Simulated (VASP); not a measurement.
# Ga16Ag16S31 (a cell with a defect) in VASP: single point with PBEsol

Aim: the single point of Ga16Ag16S31 (a cell with a defect) with PBEsol.

All numbers are computed with VASP 6.6.1; they aren't measurements. Logs are shortened: lines on timing, memory, paths and dates and some standing lists are left out, and cuts for length are marked.

### 1 The cell of the first run

The cell holds a defect, 63 atoms: a = 11.304 Å, b = 11.304 Å, c = 10.496 Å, α = 90.00°, β = 90.00°, γ = 90.00°.

### 2 Single point, PBEsol

INCAR

```
PREC     = Accurate       # precision mode
ENCUT    = 400            # plane-wave cutoff, eV
EDIFF    = 1E-6           # SCF threshold, eV
ISMEAR   = -1             # smearing method
SIGMA    = 0.05           # smearing width, eV
LREAL    = Auto         
LASPH    = True           # aspherical terms in the spheres
NELM     = 120            # most SCF steps
ALGO     = Normal         # electronic algorithm
ISIF     = 2              # what is computed and relaxed
LWAVE    = False          # write WAVECAR
LCHARG   = False          # write CHGCAR
GGA      = PS             # functional
NELECT   = 568.0        
ISYM     = 0            
NBANDS   = 322            # bands
GGA_COMPAT= False
```

KPOINTS

```
Automatic mesh
0
Gamma
  1 1 1
  0.25 0.25 0.25
```

POSCAR

```
Ga16Ag16S31
1.0
   11.3041850000      0.0000020000     -0.0000260000
    0.0000020000     11.3041850000     -0.0000260000
   -0.0000230000     -0.0000230000     10.4955780000
Ag Ga S
16 16 31
Direct
    0.0018950000      0.9976430000      0.0037750000
    0.9938630000      0.4979840000      0.9897880000
    0.5003610000      0.9930370000      0.9967680000
    0.4995030000      0.4972630000      0.0023970000
    0.0002560000      0.2534800000      0.2477280000
    0.9921200000      0.7533720000      0.2616820000
    0.5000450000      0.2629320000      0.2624290000
    0.4982820000      0.7525360000      0.2519670000
    0.2604460000      0.9930520000      0.7490740000
    0.2453990000      0.5119360000      0.7578410000
    0.7584770000      0.0170980000      0.7457040000
    0.7890910000      0.4747520000      0.7851480000
    0.2566660000      0.2558530000      0.5027070000
    0.2452970000      0.7384810000      0.4939960000
    0.7586060000      0.2326590000      0.5081530000
    0.7886810000      0.7771340000      0.4650290000
    0.0065640000      0.0032890000      0.4979890000
    0.0006560000      0.4949710000      0.5002540000
    0.4993470000      0.0003060000      0.4977440000
    0.4649220000      0.4454200000      0.4494390000
    0.2499560000      0.0013630000      0.2485650000
    0.2389230000      0.4994640000      0.2403810000
    0.7467510000      0.0031260000      0.2484260000
    0.7496400000      0.4997990000      0.2421590000
    0.2498770000      0.2475350000      0.9994500000
    0.2398700000      0.7498110000      0.0074050000
    0.7459740000      0.2483530000      0.9998250000
    0.7484680000      0.7514430000      0.0057150000
    0.0069350000      0.2457080000      0.7508470000
    0.0009230000      0.7550450000      0.7484110000
    0.4995820000      0.2494180000      0.7495360000
    0.4665880000      0.8007990000      0.7959540000
    0.1400320000      0.1250570000      0.1249270000
    0.1257160000      0.6254810000      0.1246000000
    0.6326270000      0.1271550000      0.1264050000
    0.6364350000      0.6254740000      0.1248380000
    0.1179730000      0.1229860000      0.6256190000
    0.1040830000      0.6240810000      0.6246300000
    0.6043640000      0.1234740000      0.6246900000
    0.3563680000      0.3748730000      0.1237630000
    0.3568030000      0.8729230000      0.1255980000
    0.8575000000      0.3732970000      0.1213590000
    0.8571880000      0.8768550000      0.1263880000
    0.3750300000      0.1097980000      0.3740110000
    0.3720850000      0.6012180000      0.3644610000
    0.8794090000      0.1070230000      0.3689370000
    0.8717830000      0.6009750000      0.3764000000
    0.1255410000      0.3879540000      0.3744230000
    0.1281980000      0.8893250000      0.3745630000
    0.6412300000      0.3855580000      0.3839000000
    0.6247200000      0.8894920000      0.3750050000
    0.1281110000      0.3594280000      0.8740800000
    0.1260190000      0.8614300000      0.8742070000
    0.6239310000      0.3608200000      0.8724790000
    0.6370250000      0.8675150000      0.8691510000
    0.3896050000      0.3836540000      0.6341810000
    0.3899680000      0.8642350000      0.6128700000
    0.8949290000      0.3652300000      0.6226250000
    0.8947000000      0.8845460000      0.6275380000
    0.3762530000      0.1397200000      0.8745710000
    0.3737880000      0.6465250000      0.8840880000
    0.8798790000      0.1430570000      0.8813300000
    0.8722620000      0.6501260000      0.8734090000
```

Potentials or basis: VASP PAW PBE potentials, release 64 (Ag, Ga_d, S).

Started as:

```sh
cat potpaw_PBE.64/Ag/POTCAR potpaw_PBE.64/Ga_d/POTCAR potpaw_PBE.64/S/POTCAR > POTCAR
mpirun -np 1 vasp_std > vasp.out
```

OUTCAR:

```text
PREC = Accurate
   ENCUT = 400
   EDIFF = 1E-6
   ISMEAR = -1
   LREAL = Auto
   LASPH = True
   NELM = 120
   ISIF = 2
   GGA = PS
   NELECT = 568.0
   ISYM = 0

 ion  position               nearest neighbor table
   1  0.002  0.998  0.004-  33 2.48  53 2.49  43 2.49  62 2.50
   2  0.994  0.498  0.990-  52 2.50  42 2.50  34 2.51  63 2.52  12 3.17
   3  0.500  0.993  0.997-  55 2.49  41 2.51  60 2.52  35 2.53  32 3.05
   4  0.500  0.497  0.002-  36 2.48  40 2.48  54 2.49  61 2.53
   5  0.000  0.253  0.248-  48 2.47  42 2.49  46 2.50  33 2.50
   6  0.992  0.753  0.262-  49 2.48  47 2.50  43 2.51  34 2.54  16 3.15
   7  0.500  0.263  0.262-  50 2.47  40 2.52  44 2.52  35 2.58  20 2.87
   8  0.498  0.753  0.252-  51 2.47  41 2.48  36 2.51  45 2.52
   9  0.260  0.993  0.749-  60 2.49  53 2.50  57 2.51  37 2.54  32 3.22
  10  0.245  0.512  0.758-  38 2.47  61 2.49  52 2.49  56 2.54
  11  0.758  0.017  0.746-  62 2.44  39 2.47  59 2.48  55 2.53  15 3.49
  12  0.789  0.475  0.785-  63 2.38  58 2.42  54 2.45   2 3.17
  13  0.257  0.256  0.503-  48 2.50  56 2.50  44 2.52  37 2.53  20 3.23
  14  0.245  0.738  0.494-  38 2.47  49 2.50  57 2.50  45 2.51
  15  0.759  0.233  0.508-  46 2.45  39 2.46  58 2.46  50 2.54  11 3.49
  16  0.789  0.777  0.465-  47 2.39  59 2.41  51 2.44   6 3.15
  17  0.007  0.003  0.498-  37 2.28  49 2.29  59 2.29  46 2.30
[... 44 lines left out ...]
  62  0.880  0.143  0.881-  27 2.29  29 2.30  11 2.44   1 2.50
  63  0.872  0.650  0.873-  28 2.28  30 2.29  12 2.38   2 2.52

IMPORTANT INFORMATION: All symmetrisations will be switched off!
NOSYMM: (Re-)initialisation of all symmetry stuff for point group C_1.

----------------------------------------------------------------------------------------

                                     Primitive cell

  volume of cell :    1341.1732

  direct lattice vectors                    reciprocal lattice vectors
    11.304185000  0.000002000 -0.000026000     0.088462813 -0.000000016  0.000000194
     0.000002000 11.304185000 -0.000026000    -0.000000016  0.088462813  0.000000194
    -0.000023000 -0.000023000 10.495578000     0.000000219  0.000000219  0.095278221

  length of vectors
    11.304185000 11.304185000 10.495578000     0.088462813  0.088462813  0.095278221

  position of ions in fractional coordinates (direct lattice)
     0.001895000  0.997643000  0.003775000
     0.993863000  0.497984000  0.989788000
     0.500361000  0.993037000  0.996768000
     0.499503000  0.497263000  0.002397000
     0.000256000  0.253480000  0.247728000
     0.992120000  0.753372000  0.261682000
[... 55 lines left out ...]
     0.879879000  0.143057000  0.881330000
     0.872262000  0.650126000  0.873409000

  ion indices of the primitive-cell ions
   primitive index   ion index
                 1           1
                 2           2
                 3           3
                 4           4
                 5           5
                 6           6
[... 55 lines left out ...]
                62          62
                63          63

----------------------------------------------------------------------------------------

 KPOINTS: Automatic mesh

Automatic generation of k-mesh.
 Grid dimensions read from file:
 generate k-points for:    1    1    1

 Generating k-lattice:

  Cartesian coordinates                     Fractional coordinates (reciprocal lattice)
     0.088462813 -0.000000016  0.000000194     1.000000000 -0.000000000  0.000000000
    -0.000000016  0.088462813  0.000000194    -0.000000000  1.000000000  0.000000000
     0.000000219  0.000000219  0.095278221     0.000000000  0.000000000  1.000000000

  Length of vectors
     0.088462813  0.088462813  0.095278221

  Shift w.r.t. Gamma in fractional coordinates (k-lattice)
     0.250000000  0.250000000  0.250000000

 Subroutine IBZKPT returns following result:
 ===========================================

 Found      4 irreducible k-points:

 Following reciprocal coordinates:
            Coordinates               Weight
  0.250000  0.250000  0.250000      2.000000
 -0.250000  0.250000  0.250000      2.000000
 -0.250000 -0.250000  0.250000      2.000000
  0.250000 -0.250000  0.250000      2.000000
   k-points           NKPTS =      4   k-points in BZ     NKDIM =      4   number of bands    NBANDS=    322
   number of dos      NEDOS =    301   number of ions     NIONS =     63
   total plane-waves  NPLWV = 448000
   dimension x,y,z NGX =    80 NGY =   80 NGZ =   70
   dimension x,y,z NGXF=   160 NGYF=  160 NGZF=  140
   ions per type =              16  16  31
   NGX,Y,Z   is equivalent  to a cutoff of  11.77, 11.77, 11.09 a.u.
   NGXF,Y,Z  is equivalent  to a cutoff of  23.53, 23.53, 22.18 a.u.
 SYSTEM =  unknown system
   PREC   = accura    normal or accurate (medium, high low for compatibility)
   ISTART =      0    job   : 0-new  1-cont  2-samecut
   ICHARG =      2    charge: 1-file 2-atom 10-const
   ISPIN  =      1    spin polarized calculation?
   LNONCOLLINEAR =      F non collinear calculations
   LSORBIT =      F    spin-orbit coupling
   LASPH  =      T    aspherical Exc in radial PAW
   ENCUT  =  400.0 eV  29.40 Ry    5.42 a.u.  18.43 18.43 17.12*2*pi/ulx,y,z
   NELM   =    120;   NELMIN=  2; NELMDL= -5     # of ELM steps
   EDIFF  = 0.1E-05   stopping-criterion for ELM
   LREAL  =      T    real-space projection
   EDIFFG = 0.1E-04   stopping-criterion for IOM
   NSW    =      0    number of steps for IOM
   IBRION =     -1    ionic relax: 0-MD 1-quasi-New 2-CG
   NFREE  =      0    steps in history (QN), initial steepest desc. (CG)
   ISIF   =      2    stress and relaxation
   ISYM   =      0    0-nonsym 1-usesym 2-fastsym
   POTIM  = 0.5000    time-step for ionic-motion
   TEBEG  =    0.0;   TEEND  =   0.0 temperature during run
   PSTRESS=    0.0 pullay stress
   NELECT =     568.0000    total number of electrons
   NUPDOWN=      -1.0000    fix difference up-down
   EMIN   =  10.00;   EMAX   =-10.00  energy-range for DOS
   EFERMI =   0.00;   METHOD = LEGACY
   ISMEAR =    -1;   SIGMA  =   0.05  broadening in eV -4-tet -1-fermi 0-gaus
   EFERMI_NEDOS =   21; number of points for ismear=-14 and -15
   IALGO  =     38    algorithm
   IMIX   =      4    mixing-type and parameters
     AMIX     =   0.40;   BMIX     =  1.00
     AMIX_MAG =   1.60;   BMIX_MAG =  1.00
  volume/ion in A,a.u.               =      21.29       143.66
  Fermi-wavevector in a.u.,A,eV,Ry     =   1.229408  2.323244 20.564440  1.511444
  Thomas-Fermi vector in A             =   2.364296
   LORBIT       =      0    0 simple, 1 ext, 2 COOP (PROOUT), +10 PAW based schemes
   GGA     = PS    functional components
   LHFCALC =     F    Hartree Fock is set to
   AEXX    =    0.0000 exact exchange contribution
   IVDW    =     0    specifies the selected vdW correction
   LEPSILON=     F    determine dielectric tensor
   LRPA    =     F    only Hartree local field effects (RPA)
 non-spin polarized calculation
  energy-cutoff  :      400.00
  volume of cell :     1341.17
 maximum number of plane-waves:     24368
 NGX is ok and might be reduce to    80
   NGX = 37   NGY = 37   NGZ = 35

 number of electron     567.9999866 magnetization

 Free energy of the ion-electron system (eV)
  ---------------------------------------------------
  ext. energy  EPLUGINS =         0.00000000
  ---------------------------------------------------
  free energy    TOTEN  =      -281.91265161 eV

  energy without entropy =     -281.91265135  energy(sigma->0) =     -281.91265148

 E-fermi :   4.7422     XC(G=0):  -9.8447

 val. band max:        3.9124951399   @ k =  -0.2500  -0.2500   0.2500
 cond. band min:       5.5281680412   @ k =  -0.2500   0.2500   0.2500
 fundamental gap:      1.6156729014
 Fermi energy:         4.7422331045

 k-point     1 :       0.2500    0.2500    0.2500
  band No.  band energies     occupation
      1     -11.3179      2.00000
      2     -11.2719      2.00000
      3     -11.2527      2.00000
      4     -11.2265      2.00000
      5     -11.2201      2.00000
      6     -11.1896      2.00000
[... 288 lines left out ...]
    295       6.8649      0.00000
    296       6.9442      0.00000

 k-point     2 :      -0.2500    0.2500    0.2500
  band No.  band energies     occupation
      1     -11.3179      2.00000
      2     -11.2719      2.00000
      3     -11.2527      2.00000
      4     -11.2265      2.00000
      5     -11.2201      2.00000
      6     -11.1896      2.00000
[... 288 lines left out ...]
    295       6.8693      0.00000
    296       6.9320      0.00000

 k-point     3 :      -0.2500   -0.2500    0.2500
  band No.  band energies     occupation
      1     -11.3179      2.00000
      2     -11.2719      2.00000
      3     -11.2527      2.00000
      4     -11.2265      2.00000
      5     -11.2201      2.00000
      6     -11.1896      2.00000
[... 288 lines left out ...]
    295       6.8604      0.00000
    296       6.9369      0.00000

 k-point     4 :       0.2500   -0.2500    0.2500
  band No.  band energies     occupation
      1     -11.3179      2.00000
      2     -11.2719      2.00000
      3     -11.2527      2.00000
      4     -11.2265      2.00000
      5     -11.2201      2.00000
      6     -11.1896      2.00000
[... 288 lines left out ...]
    295       6.8538      0.00000
    296       6.9311      0.00000
 [bands above 296 left out]

------------------------ aborting loop because EDIFF is reached ----------------------------------------

  FORCE on cell =-STRESS in cart. coord.  units (eV):
  Direction    XX          YY          ZZ          XY          YZ          ZX
  --------------------------------------------------------------------------------------
  -------------------------------------------------------------------------------------
  Total      -17.4561659    -17.1070819    -16.6256253      1.0758793      2.7912348      1.2395653
  in kB      -20.8532894    -20.4362705    -19.8611182      1.2852548      3.3344336      1.4807956
  external PRESSURE =     -20.3835594 kB  Pullay stress =       0.0000000 kB

 VOLUME and BASIS-vectors are now :
 -----------------------------------------------------------------------------
  energy-cutoff  :      400.00
  volume of cell :     1341.17
      direct lattice vectors                 reciprocal lattice vectors
    11.304185000  0.000002000 -0.000026000     0.088462813 -0.000000016  0.000000194
     0.000002000 11.304185000 -0.000026000    -0.000000016  0.088462813  0.000000194
    -0.000023000 -0.000023000 10.495578000     0.000000219  0.000000219  0.095278221

 POSITION                                       TOTAL-FORCE (eV/Angst)
 -----------------------------------------------------------------------------------
      0.02142     11.27754      0.03959        -0.037648     -0.037809     -0.030182
     11.23479      5.62928     10.38836        -0.038387     -0.020910     -0.034209
      5.65615     11.22545     10.46162        -0.034439     -0.018132     -0.026314
      5.64648      5.62115      0.02513        -0.035441     -0.032533     -0.034469
      0.00289      2.86538      2.60004        -0.034463     -0.030961     -0.033092
     11.21510      8.51625      2.74646        -0.027668     -0.025027     -0.039953
[... 55 lines left out ...]
      9.94630      1.61712      9.25004         0.017154      0.023804      0.013672
      9.86019      7.34913      9.16689         0.019506      0.010363     -0.000606
 -----------------------------------------------------------------------------------
    total drift:                                0.005002      0.000822     -0.007923

  FREE ENERGIE OF THE ION-ELECTRON SYSTEM (eV)
  ---------------------------------------------------
  free  energy   TOTEN  =      -281.9126516134 eV

  energy  without entropy=     -281.9126513540  energy(sigma->0) =     -281.91265148
```

It took 72 min on 1 thread of Intel Xeon 8259CL, shared host; peak memory 1.3 GiB.

Results:

| Item | Value |
| --- | --- |
| Free energy | -281.9127 eV |
| Largest force | 0.092 eV/Å |

Forces on the atoms (eV/Å):
```
Ag  -0.038 -0.038 -0.030
Ag  -0.038 -0.021 -0.034
Ag  -0.034 -0.018 -0.026
Ag  -0.035 -0.033 -0.034
Ag  -0.034 -0.031 -0.033
Ag  -0.028 -0.025 -0.040
Ag  -0.012 -0.051 -0.059
Ag  -0.030 -0.037 -0.034
Ag  -0.051 -0.018 -0.025
Ag  -0.020 -0.036 -0.038
Ag  -0.030 -0.013 -0.047
Ag  -0.020 -0.034 -0.001
Ag  -0.043 -0.044 -0.015
Ag  -0.041 -0.039 -0.033
Ag  -0.032 -0.047 -0.015
Ag  -0.013 -0.025 -0.025
Ga  -0.010 -0.018 -0.007
Ga  -0.040 -0.031 -0.011
Ga  -0.025 -0.031 -0.014
Ga   0.016  0.023  0.030
Ga  -0.038 -0.020 -0.006
Ga  -0.043  0.008 -0.017
Ga  -0.022 -0.020 -0.025
Ga  -0.011 -0.011 -0.019
Ga  -0.022 -0.038 -0.019
Ga  -0.043 -0.028 -0.004
Ga  -0.012 -0.034 -0.006
Ga  -0.024 -0.038  0.019
Ga  -0.028 -0.023 -0.013
Ga  -0.010 -0.031 -0.013
Ga  -0.030 -0.022 -0.004
Ga  -0.012 -0.016 -0.007
S    0.050  0.029  0.019
S    0.053  0.010  0.016
S    0.021  0.031  0.030
S    0.051  0.030  0.020
S    0.024  0.051 -0.001
S   -0.004  0.045  0.034
S    0.017  0.037  0.027
S    0.014  0.031  0.021
S   -0.002  0.049  0.022
S    0.019  0.053  0.027
S    0.007  0.025  0.028
S    0.050  0.008  0.035
S    0.065  0.020  0.043
S    0.039  0.007  0.023
S    0.035 -0.028  0.011
S    0.032  0.031  0.016
S    0.035  0.061  0.028
S   -0.038  0.019  0.010
S    0.005  0.052  0.015
S    0.034  0.021  0.021
S    0.040  0.012  0.025
S    0.037  0.004  0.031
S   -0.001 -0.004 -0.008
S    0.008  0.020  0.010
S    0.060  0.058  0.038
S    0.059  0.046  0.005
S    0.027  0.018  0.014
S    0.033  0.030  0.024
S    0.044  0.038  0.010
S    0.017  0.024  0.014
S    0.020  0.010 -0.001
```

Levels at points of the mesh, in eV from the Fermi level:
```tsv
k point	band 282	band 283	band 284	band 285	band 286	band 287
(0.25, 0.25, 0.25)	-0.97	-0.94	-0.84	0.81	1.33	1.41
```

Caveat: the cell carries a net charge on a neutralising background, which shifts energy and pressure; the cell is charged against a uniform background, so pressure and absolute levels hang on convention; the PAW data sets were made with another functional, which shifts forces and pressure a little.
